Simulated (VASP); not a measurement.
# NiO2 (P-3m1) in VASP: further runs

The runs below take NiO2 through single point, with PBEsol.

Program: VASP 6.6.1. These are calculated values, not measurements. Logs are shortened: lines on timing, memory, paths and dates and some standing lists are left out, and cuts for length are marked.

## Step 1: The cell of the first run

The structure is trigonal, space group P-3m1 (No. 164). Conventional cell: a = 2.730 Å, b = 2.730 Å, c = 5.170 Å, α = 90.00°, β = 90.00°, γ = 120.00°. Within 2.3 Å of Ni (site symmetry -3m) lie 6 O at 1.73 Å. Within 2.3 Å of O (site symmetry 3m) lie 3 Ni at 1.73 Å and 3 O at 2.12 Å.

## Step 2: Single point, PBEsol

The input, INCAR:

```
SYSTEM = NiO2
  PREC = Accurate
  ENCUT = 700
  EDIFF = 1E-6
  ISMEAR = 0
  SIGMA = 0.05
  LREAL = .False.
  LASPH = .True.
  NELM = 120
  ALGO = Normal
  ISIF = 2
  LWAVE = .False.
  LCHARG = .False.
  GGA = PS
  NBANDS = 22
  GGA_COMPAT = .False.
```

The input, KPOINTS:

```
regular mesh
0
Gamma
  12 12 6
  0 0 0
```

The input, POSCAR:

```
NiO2
1.0
    2.7304424938      0.0000000000      0.0000000000
   -1.3652212469      2.3646325632      0.0000000000
    0.0000000000      0.0000000000      5.1695467736
Ni O
1 2
Direct
    0.0000000000      0.0000000000      0.5000000000
    0.6666666667      0.3333333333      0.6373845568
    0.3333333333      0.6666666667      0.3626154432
```

Potentials or basis: VASP PAW PBE potentials, release 64 (Ni_sv_GW, O).

The run is started by

```console
$ cat potpaw_PBE.64/Ni_sv_GW/POTCAR potpaw_PBE.64/O/POTCAR > POTCAR
$ mpirun -np 1 vasp_std > vasp.out
```

OUTCAR:

```text
SYSTEM = NiO2
   PREC = Accurate
   ENCUT = 700
   EDIFF = 1E-6
   ISMEAR = 0
   LREAL = .False.
   LASPH = .True.
   NELM = 120
   ISIF = 2
   GGA = PS

 ion  position               nearest neighbor table
   1  0.000  0.000  0.500-   2 1.73   3 1.73   3 1.73   2 1.73   2 1.73   3 1.73
   2  0.667  0.333  0.637-   1 1.73   1 1.73   1 1.73
   3  0.333  0.667  0.363-   1 1.73   1 1.73   1 1.73

  LATTYP: Found a hexagonal cell.
 ALAT       =     2.7304424938
 C/A-ratio  =     1.8933000000

  Lattice vectors:

 A1 = (   2.7304424938,   0.0000000000,   0.0000000000)
 A2 = (  -1.3652212469,   2.3646325632,   0.0000000000)
 A3 = (   0.0000000000,   0.0000000000,   5.1695467736)

Analysis of symmetry for initial positions (statically):
=====================================================================
 Subroutine PRICEL returns:
 Original cell was already a primitive cell.

 Routine SETGRP: Setting up the symmetry group for a
 hexagonal supercell.

 Subroutine GETGRP returns: Found 12 space group operations
 (whereof 12 operations were pure point group operations)
 out of a pool of 24 trial point group operations.

The static configuration has the point symmetry D_3d.

Analysis of symmetry for dynamics (positions and initial velocities):
=====================================================================
 Subroutine PRICEL returns:
 Original cell was already a primitive cell.

 Routine SETGRP: Setting up the symmetry group for a
 hexagonal supercell.

 Subroutine GETGRP returns: Found 12 space group operations
 (whereof 12 operations were pure point group operations)
 out of a pool of 24 trial point group operations.

The dynamic configuration has the point symmetry D_3d.

 Subroutine INISYM returns: Found 12 space group operations
 (whereof 12 operations are pure point group operations),
 and found     1 'primitive' translations

----------------------------------------------------------------------------------------

                                     Primitive cell

  volume of cell :      33.3771

  direct lattice vectors                    reciprocal lattice vectors
     2.730442494  0.000000000  0.000000000     0.366241004  0.211449342  0.000000000
    -1.365221247  2.364632563  0.000000000     0.000000000  0.422898684  0.000000000
     0.000000000  0.000000000  5.169546774     0.000000000  0.000000000  0.193440556

  length of vectors
     2.730442494  2.730442494  5.169546774     0.422898684  0.422898684  0.193440556

  position of ions in fractional coordinates (direct lattice)
     0.000000000  0.000000000  0.500000000
     0.666666667  0.333333333  0.637384557
     0.333333333  0.666666667  0.362615443

  ion indices of the primitive-cell ions
   primitive index   ion index
                 1           1
                 2           2
                 3           3

----------------------------------------------------------------------------------------

 KPOINTS: regular mesh

Automatic generation of k-mesh.
 Grid dimensions read from file:
 generate k-points for:   12   12    6

 Generating k-lattice:

  Cartesian coordinates                     Fractional coordinates (reciprocal lattice)
     0.030520084  0.017620779  0.000000000     0.083333333  0.000000000  0.000000000
     0.000000000  0.035241557  0.000000000     0.000000000  0.083333333  0.000000000
     0.000000000  0.000000000  0.032240093     0.000000000  0.000000000  0.166666667

  Length of vectors
     0.035241557  0.035241557  0.032240093

  Shift w.r.t. Gamma in fractional coordinates (k-lattice)
     0.000000000  0.000000000  0.000000000

 Subroutine IBZKPT returns following result:
 ===========================================

 Found    100 irreducible k-points:

 Following reciprocal coordinates:
            Coordinates               Weight
  0.000000  0.000000  0.000000      1.000000
  0.083333 -0.000000  0.000000      6.000000
  0.166667  0.000000  0.000000      6.000000
  0.250000  0.000000  0.000000      6.000000
  0.333333  0.000000  0.000000      6.000000
  0.416667  0.000000  0.000000      6.000000
[... 16 lines left out ...]
  0.166667  0.000000  0.166667      6.000000
  0.000000  0.166667  0.166667      6.000000
 [... further k-points ...]
   k-points           NKPTS =    100   k-points in BZ     NKDIM =    100   number of bands    NBANDS=     22
   number of dos      NEDOS =    301   number of ions     NIONS =      3
   total plane-waves  NPLWV =  27648
   dimension x,y,z NGX =    24 NGY =   24 NGZ =   48
   dimension x,y,z NGXF=    48 NGYF=   48 NGZF=   96
   ions per type =               1   2
   NGX,Y,Z   is equivalent  to a cutoff of  14.61, 14.61, 15.44 a.u.
   NGXF,Y,Z  is equivalent  to a cutoff of  29.23, 29.23, 30.87 a.u.
 SYSTEM =  NiO2
   PREC   = accura    normal or accurate (medium, high low for compatibility)
   ISTART =      0    job   : 0-new  1-cont  2-samecut
   ICHARG =      2    charge: 1-file 2-atom 10-const
   ISPIN  =      1    spin polarized calculation?
   LNONCOLLINEAR =      F non collinear calculations
   LSORBIT =      F    spin-orbit coupling
   LASPH  =      T    aspherical Exc in radial PAW
   ENCUT  =  700.0 eV  51.45 Ry    7.17 a.u.   5.89  5.89 11.15*2*pi/ulx,y,z
   NELM   =    120;   NELMIN=  2; NELMDL= -5     # of ELM steps
   EDIFF  = 0.1E-05   stopping-criterion for ELM
   LREAL  =      F    real-space projection
   EDIFFG = 0.1E-04   stopping-criterion for IOM
   NSW    =      0    number of steps for IOM
   IBRION =     -1    ionic relax: 0-MD 1-quasi-New 2-CG
   NFREE  =      0    steps in history (QN), initial steepest desc. (CG)
   ISIF   =      2    stress and relaxation
   ISYM   =      2    0-nonsym 1-usesym 2-fastsym
   POTIM  = 0.5000    time-step for ionic-motion
   TEBEG  =    0.0;   TEEND  =   0.0 temperature during run
   PSTRESS=    0.0 pullay stress
   NELECT =      30.0000    total number of electrons
   NUPDOWN=      -1.0000    fix difference up-down
   EMIN   =  10.00;   EMAX   =-10.00  energy-range for DOS
   EFERMI =   0.00;   METHOD = LEGACY
   ISMEAR =     0;   SIGMA  =   0.05  broadening in eV -4-tet -1-fermi 0-gaus
   EFERMI_NEDOS =   21; number of points for ismear=-14 and -15
   IALGO  =     38    algorithm
   IMIX   =      4    mixing-type and parameters
     AMIX     =   0.40;   BMIX     =  1.00
     AMIX_MAG =   1.60;   BMIX_MAG =  1.00
  volume/ion in A,a.u.               =      11.13        75.08
  Fermi-wavevector in a.u.,A,eV,Ry     =   1.579909  2.985596 33.961690  2.496114
  Thomas-Fermi vector in A             =   2.680217
   LORBIT       =      0    0 simple, 1 ext, 2 COOP (PROOUT), +10 PAW based schemes
   GGA     = PS    functional components
   LHFCALC =     F    Hartree Fock is set to
   AEXX    =    0.0000 exact exchange contribution
   IVDW    =     0    specifies the selected vdW correction
   LEPSILON=     F    determine dielectric tensor
   LRPA    =     F    only Hartree local field effects (RPA)
 non-spin polarized calculation
 Gauss-broadening in eV      SIGMA  =   0.05
  energy-cutoff  :      700.00
  volume of cell :       33.38
 maximum number of plane-waves:      1420
   NGX = 11   NGY = 11   NGZ = 23

 number of electron      29.9999996 magnetization

 Free energy of the ion-electron system (eV)
  ---------------------------------------------------
  ext. energy  EPLUGINS =         0.00000000
  ---------------------------------------------------
  free energy    TOTEN  =       -18.28020324 eV

  energy without entropy =      -18.28020324  energy(sigma->0) =      -18.28020324

 E-fermi :   2.5607     XC(G=0): -10.1168

 val. band max:        2.2579136744   @ k =   0.0000   0.0000   0.5000
 cond. band min:       3.2926970216   @ k =   0.3333   0.0000   0.3333
 fundamental gap:      1.0347833472
 Fermi energy:         2.5607058175

 k-point     1 :       0.0000    0.0000    0.0000
  band No.  band energies     occupation
      1    -102.5868      2.00000
      2     -63.3507      2.00000
      3     -63.3507      2.00000
      4     -62.5999      2.00000
      5     -20.1772      2.00000
      6     -15.3118      2.00000
[... 14 lines left out ...]
     21      19.7782      0.00000
     22      21.9365      0.00000

 k-point     2 :       0.0833   -0.0000    0.0000
  band No.  band energies     occupation
      1    -102.5865      2.00000
      2     -63.3566      2.00000
      3     -63.3521      2.00000
      4     -62.5993      2.00000
      5     -20.0536      2.00000
      6     -15.3873      2.00000
[... 14 lines left out ...]
     21      19.9438      0.00000
     22      21.3154      0.00000

 k-point     3 :       0.1667    0.0000    0.0000
  band No.  band energies     occupation
      1    -102.5850      2.00000
      2     -63.3727      2.00000
      3     -63.3559      2.00000
      4     -62.5972      2.00000
      5     -19.6975      2.00000
      6     -15.5979      2.00000
[... 14 lines left out ...]
     21      20.0778      0.00000
     22      20.3929      0.00000

 k-point     4 :       0.2500    0.0000    0.0000
  band No.  band energies     occupation
      1    -102.5830      2.00000
      2     -63.3945      2.00000
      3     -63.3611      2.00000
      4     -62.5944      2.00000
      5     -19.1535      2.00000
      6     -15.9054      2.00000
[... 14 lines left out ...]
     21      19.0037      0.00000
     22      20.4169      0.00000

 k-point     5 :       0.3333    0.0000    0.0000
  band No.  band energies     occupation
      1    -102.5811      2.00000
      2     -63.4163      2.00000
      3     -63.3663      2.00000
      4     -62.5915      2.00000
      5     -18.4976      2.00000
      6     -16.2716      2.00000
[... 417 lines left out ...]
 k-point    22 :       0.0000    0.0833    0.1667
  band No.  band energies     occupation
      1    -102.5864      2.00000
      2     -63.3566      2.00000
      3     -63.3521      2.00000
      4     -62.5993      2.00000
      5     -20.0520      2.00000
      6     -15.3927      2.00000
[... 14 lines left out ...]
     21      20.6305      0.00000
     22      21.4031      0.00000

 k-point    23 :       0.1667    0.0000    0.1667
  band No.  band energies     occupation
      1    -102.5851      2.00000
      2     -63.3726      2.00000
      3     -63.3559      2.00000
      4     -62.5972      2.00000
      5     -19.6959      2.00000
      6     -15.6020      2.00000
[... 14 lines left out ...]
     21      20.1125      0.00000
     22      21.2058      0.00000

 k-point    24 :       0.0000    0.1667    0.1667
  band No.  band energies     occupation
      1    -102.5850      2.00000
      2     -63.3726      2.00000
      3     -63.3559      2.00000
      4     -62.5972      2.00000
      5     -19.6958      2.00000
      6     -15.6023      2.00000
[... 14 lines left out ...]
     21      19.8248      0.00000
     22      21.0899      0.00000

 [... further k-points ...]

------------------------ aborting loop because EDIFF is reached ----------------------------------------

  FORCE on cell =-STRESS in cart. coord.  units (eV):
  Direction    XX          YY          ZZ          XY          YZ          ZX
  --------------------------------------------------------------------------------------
  -------------------------------------------------------------------------------------
  Total       12.1702102     12.1702102      8.5728649      0.0000000      0.0000000      0.0000000
  in kB      584.1972266    584.1972266    411.5166346      0.0000000      0.0000000      0.0000000
  external PRESSURE =     526.6370292 kB  Pullay stress =       0.0000000 kB

 VOLUME and BASIS-vectors are now :
 -----------------------------------------------------------------------------
  energy-cutoff  :      700.00
  volume of cell :       33.38
      direct lattice vectors                 reciprocal lattice vectors
     2.730442494  0.000000000  0.000000000     0.366241004  0.211449342  0.000000000
    -1.365221247  2.364632563  0.000000000     0.000000000  0.422898684  0.000000000
     0.000000000  0.000000000  5.169546774     0.000000000  0.000000000  0.193440556

 POSITION                                       TOTAL-FORCE (eV/Angst)
 -----------------------------------------------------------------------------------
      0.00000      0.00000      2.58477        -0.000000      0.000000      0.000000
      1.36522      0.78821      3.29499         0.000000     -0.000000      6.186246
     -0.00000      1.57642      1.87456         0.000000      0.000000     -6.186246
 -----------------------------------------------------------------------------------
    total drift:                                0.000000      0.000000      0.000000

  FREE ENERGIE OF THE ION-ELECTRON SYSTEM (eV)
  ---------------------------------------------------
  free  energy   TOTEN  =       -18.2802032425 eV

  energy  without entropy=      -18.2802032425  energy(sigma->0) =      -18.28020324
```

It took 67 s on 1 thread of AMD EPYC 9R45 (Zen 5), shared host; peak memory 0.24 GiB.

Results:

* Free energy: -18.2802 eV
* Pressure: 52.7 GPa
* Largest force: 6.186 eV/Å
* Band gap on the k mesh: 1.03 eV (least direct gap 1.69 eV)

Forces in eV/Å, atoms in the order of the input:
```
Ni   0.000  0.000  0.000
O    0.000  0.000  6.186
O    0.000  0.000 -6.186
```

Stress tensor (GPa, compression positive):
```
58.42  0.00  0.00
 0.00 58.42  0.00
 0.00  0.00 41.15
```

Levels at points of the mesh, in eV from the valence-band top:
| k point | band 12 | band 13 | band 14 | band 15 | band 16 | band 17 | band 18 | band 19 |
| --- | --- | --- | --- | --- | --- | --- | --- | --- |
| (0.00, 0.00, 0.00) | -2.40 | -2.05 | -2.05 | -0.11 | 2.79 | 2.79 | 6.65 | 11.36 |
| (0.50, 0.00, 0.00) | -2.89 | -2.69 | -2.12 | -1.22 | 1.47 | 2.78 | 11.94 | 12.16 |
| (0.00, 0.00, 0.50) | -2.75 | -2.05 | -2.05 | 0.00 | 2.79 | 2.79 | 7.57 | 10.47 |
| (0.50, 0.00, 0.50) | -2.89 | -2.68 | -2.00 | -1.25 | 1.47 | 2.77 | 11.08 | 12.38 |

Caveat: the stress differs along the axes, from 41 to 58 GPa; the PAW data sets were made with another functional, which shifts forces and pressure a little; the run has no spin polarisation. A k mesh can miss the band edges.

## Step 3: Single point, PBEsol

This run uses another cell than the first one, of the same volume but with other edges.

The input, INCAR:

```
PREC = Accurate
ENCUT = 700
EDIFF = 1E-6
ISMEAR = 0
SIGMA = 0.05
LREAL = F
LASPH = T
NELM = 120
ALGO = Normal
ISIF = 2
LWAVE = F
LCHARG = T
GGA = PS
LELF = T
LVHAR = T
NBANDS = 22
GGA_COMPAT = F
```

The input, KPOINTS:

```
regular mesh
0
Gamma
  12 12 6
```

The input, POSCAR:

```
NiO2
1.0
    2.8419904474      0.0000000000      0.0000000000
   -1.4209952237      2.4612359247      0.0000000000
    0.0000000000      0.0000000000      4.7717019612
Ni O
1 2
Direct
    0.0000000000      0.0000000000      0.5000000000
    0.6666666667      0.3333333333      0.7002287663
    0.3333333333      0.6666666667      0.2997712337
```

Potentials or basis: VASP PAW PBE potentials, release 64 (Ni_sv_GW, O).

The run is started by

```console
$ cat potpaw_PBE.64/Ni_sv_GW/POTCAR potpaw_PBE.64/O/POTCAR > POTCAR
$ mpirun -np 1 vasp_std > vasp.out
```

It took 2.8 min on 1 thread of Intel Xeon Platinum 8488C (Sapphire Rapids), shared host; peak memory 0.27 GiB.

The run converged. Its results:

| Item | Value |
| --- | --- |
| Free energy | -19.7209 eV |
| Pressure | -10.5 GPa |
| Largest force | 0.813 eV/Å |
| Band gap on the k mesh | 0.90 eV (least direct gap 1.10 eV) |

Forces in eV/Å, atoms in the order of the input:
```
Ni   0.000  0.000  0.000
O    0.000  0.000 -0.813
O    0.000  0.000  0.813
```

Stress tensor (GPa, compression positive):
```
-11.91   0.00   0.00
  0.00 -11.91   0.00
  0.00   0.00  -7.73
```

Levels at points of the mesh, in eV from the valence-band top:
```
           k point  band 12  band 13  band 14  band 15  band 16  band 17  band 18  band 19
(0.00, 0.00, 0.00)    -1.05    -1.05    -0.77    -0.34     2.10     2.10     7.22    10.68
(0.50, 0.00, 0.00)    -2.00    -1.62    -1.55    -0.97     1.48     2.04    12.07    12.80
(0.00, 0.00, 0.50)    -1.84    -1.08    -1.08    -0.11     2.13     2.13     9.17     9.44
(0.50, 0.00, 0.50)    -1.62    -1.57    -1.53    -1.03     1.47     1.98    11.48    12.36
```

Caveat: the cell stands under tension; the PAW data sets were made with another functional, which shifts forces and pressure a little; the run has no spin polarisation. Spin polarisation is off, so any magnetic state and its effect on volume and gap are missing.
